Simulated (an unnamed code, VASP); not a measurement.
# One calculation of CdSb2O2, two programs

Contents of INCAR:

```
SYSTEM = CdSb2O2
ALGO = Normal
EDIFF = 1E-6
EDIFFG = -0.04
ENCUT = 600
GGA = PE
IBRION = 2
ISIF = 3
ISMEAR = 0
LASPH = .TRUE.
LCHARG = .FALSE.
LREAL = .FALSE.
LWAVE = .FALSE.
NELM = 80
NSW = 90
PREC = Accurate
SIGMA = 0.1
```

The input KPOINTS:

```
k-points
0
G
  6 6 4
  0 0 0
```

The input POSCAR:

```
CdSb2O2
1.0
    4.4830742400      0.0000000000      0.0000000000
   -2.2415371200      3.8824561800      0.0000000000
    0.0000000000      0.0000000000      7.3196247500
Cd Sb O
1 2 2
Direct
    0.0000000000      0.0000000000      0.0000000000
    0.6666666700      0.3333333300      0.2489787000
    0.3333333300      0.6666666700      0.7510213000
    0.6666666700      0.3333333300      0.6304727800
    0.3333333300      0.6666666700      0.3695272200
```

Input for the unnamed code:

```yaml
crystal:
  lattice:
    - [4.48307424, 0.0, 0.0]
    - [-2.24153712, 3.88245618, 0.0]
    - [0.0, 0.0, 7.31962475]
  atoms:
    - { symbol: Cd, position: [0.0, 0.0, 0.0] }
    - { symbol: Sb, position: [0.66666667, 0.33333333, 0.2489787] }
    - { symbol: Sb, position: [0.33333333, 0.66666667, 0.7510213] }
    - { symbol: O, position: [0.66666667, 0.33333333, 0.63047278] }
    - { symbol: O, position: [0.33333333, 0.66666667, 0.36952722] }
basis:
  ecutwfc: 420
kpoints:
  mp_grid: { grid: [6, 6, 4] }
hamiltonian:
  xc: pbe
scf:
  occupations: { method: gaussian, width: 0.1 }
  lower_state_search: "off"
output:
  forces: true
  stress: true
  eigenvalues: true
relax:
  adjacent_minimum: "off"
  f_tol: 0.04
  max_steps: 70
  cell: { stress_tol: 0.4 }
```

Change from the starting cell: species swapped into the EuMg2Bi2 type (P-3m1, No. 164).

Alike in both runs: task relaxation of cell and atoms; functional PBE; k mesh 6 × 6 × 4; occupations gaussian, width 0.1 eV; no spin polarisation.

|  | VASP | unnamed code |
| --- | --- | --- |
| version | VASP 6.6.1 | unnamed code |
| potentials or method | VASP PAW PBE potentials, release 64 (Cd, Sb, O) | scalar-relativistic, plane waves, PAW |
| plane-wave cutoff (eV) | 600 | 420 |
| valence electrons in the cell | 34 | 62 |

VASP gave:

| Quantity | Value |
| --- | --- |
| gap on the k mesh at the Fermi level, each at its own relaxed structure (eV) | none |
| relaxed volume (Å³/atom) | 19.94 |
| relaxed length of the cell vector where the two differ most in proportion (Å) | 3.871 |

Q: Which values does the unnamed code return?

A: gap on the k mesh at the Fermi level, each at its own relaxed structure (eV): none; relaxed volume (Å³/atom): 20.26; relaxed length of the cell vector where the two differ most in proportion (Å): 3.914.

A gap of «none» marks a metal or a gap that the smearing closes. VASP's potentials hold 34 valence electrons a cell and the unnamed code's 62, so a difference there can come from the potentials and not from the codes.

Neither program's run includes spin-orbit coupling. Noted on VASP's run: the volume moved by over 15 %.

Cost of the runs:

- unnamed code: 78 s of wall time on 1 thread of an Arm Neoverse V1, started by `dft run input.yaml --threads 1 --pin off --max-ram 2560MiB --backend cpu --events-out ev --progress --plain --runs-dir out`.

Each run was timed once on a shared host, so it is rough. The unnamed code's time covers its whole relaxation, of 10 steps. The unnamed code was a development build. These times show the scale of the cost.
